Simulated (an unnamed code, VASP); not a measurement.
# Mg2ZnO3: VASP beside the unnamed code

Contents of INCAR:

```
SYSTEM = Mg2ZnO3
PREC = Accurate
ENCUT = 520
EDIFF = 1E-6
ISMEAR = 0
SIGMA = 0.02
LREAL = .FALSE.
LASPH = .TRUE.
NELM = 100
ALGO = Normal
ISIF = 2
LWAVE = .FALSE.
LCHARG = .FALSE.
GGA = PE
NBANDS = 26
```

The input KPOINTS:

```
regular mesh
0
G
  12 12 12
  0 0 0
```

POSCAR

```
Mg2ZnO3
1.0
   -1.6372147000      1.6372147000      6.8576536000
    1.6372147000     -1.6372147000      6.8576536000
    1.6372147000      1.6372147000     -6.8576536000
Mg Zn O
2 1 3
Direct
    0.6663030000      0.6663030000      0.0000000000
    0.3336970000      0.3336970000      0.0000000000
    0.0000000000      0.0000000000      0.0000000000
    0.5845210000      0.0845210000      0.5000000000
    0.2500000000      0.7500000000      0.5000000000
    0.9154790000      0.4154790000      0.5000000000
```

Input for the unnamed code:

```yaml
crystal:
  lattice:
    - [-1.6372147, 1.6372147, 6.8576536]
    - [1.6372147, -1.6372147, 6.8576536]
    - [1.6372147, 1.6372147, -6.8576536]
  atoms:
    - { symbol: Mg, position: [0.666303, 0.666303, 0.0] }
    - { symbol: Mg, position: [0.333697, 0.333697, 0.0] }
    - { symbol: Zn, position: [0.0, 0.0, 0.0] }
    - { symbol: O, position: [0.584521, 0.084521, 0.5] }
    - { symbol: O, position: [0.25, 0.75, 0.5] }
    - { symbol: O, position: [0.915479, 0.415479, 0.5] }
basis:
  ecutwfc: 420
kpoints:
  mp_grid: { grid: [12, 12, 12] }
  band_path:
    path:
      - [[0.0, 0.0, 0.0], [0.0, 0.0, 0.5], [0.25, 0.25, 0.25], [0.0, 0.5, 0.0], [0.0, 0.0, 0.0], [0.5, 0.5, -0.5], [0.26424952, 0.73575048, -0.26424952]]
      - [[-0.26424952, 0.26424952, 0.26424952], [0.0, 0.0, 0.0]]
      - [[0.0, 0.0, 0.5], [-0.02849904, 0.02849904, 0.5]]
      - [[0.5, 0.5, -0.02849904], [0.5, 0.5, -0.5]]
    npoints: 14
hamiltonian:
  xc: pbe
scf:
  occupations: { method: gaussian, width: 0.02 }
  n_extra_bands: 15
output:
  forces: true
  stress: true
  eigenvalues: true
  populations: true
  dos: { projected: true, de: 0.02, nscf_kmesh: { grid: [18, 18, 18] } }
  bader: true
  write_density: true
  write_potential: true
  elf: true
  volumetric_format: npy
```

Alike in both runs: task single point; functional PBE; k mesh 12 × 12 × 12; occupations gaussian, width 0.02 eV; no spin polarisation.

|  | VASP | unnamed code |
| --- | --- | --- |
| version | VASP 6.6.1 | unnamed code |
| potentials or method | VASP PAW PBE potentials, release 64 (Mg, Zn, O), cutoff 520 eV | scalar-relativistic, plane waves, PAW |
| valence electrons in the cell | 34 | 50 |

|  | VASP | unnamed code | unnamed code less VASP |
| --- | --- | --- | --- |
| gap on the k mesh at the Fermi level (eV) | 2.23 | 2.24 | +0.015 |
| least direct gap on the mesh (eV) | 2.23 | 2.24 | +0.015 |
| pressure (GPa) | 0.0 | 0.0 | -0.02 |
| rms of the force components (eV/Å) | 0.024 | 0.001 | -0.0227 |

Atom by atom the forces differ by 0.024 eV/Å (rms over components). With one functional, cell and mesh, what is left measures potentials, basis and numerics. VASP's potentials hold 34 valence electrons a cell and the unnamed code's 50, so a difference there can come from the potentials and not from the codes.

How long it took:

|  | VASP | unnamed code |
| --- | --- | --- |
| wall time | not given | 44 s |
| run on | 1 core | 4 threads |
| processor | Intel Xeon 8259CL | Intel Xeon Platinum 8488C (Sapphire Rapids) |
| launch command | `mpirun -np 1 vasp_std > vasp.out` | `dft run input.yaml --threads 4 --pin off --max-ram 8192MiB --backend cpu --events-out ev --progress --plain --runs-dir out` |

Each time is that of a single run on a host shared with other jobs, which can slow it. A run may also have computed things that aren't shown. The unnamed code was a development build. These times show the scale of the cost.
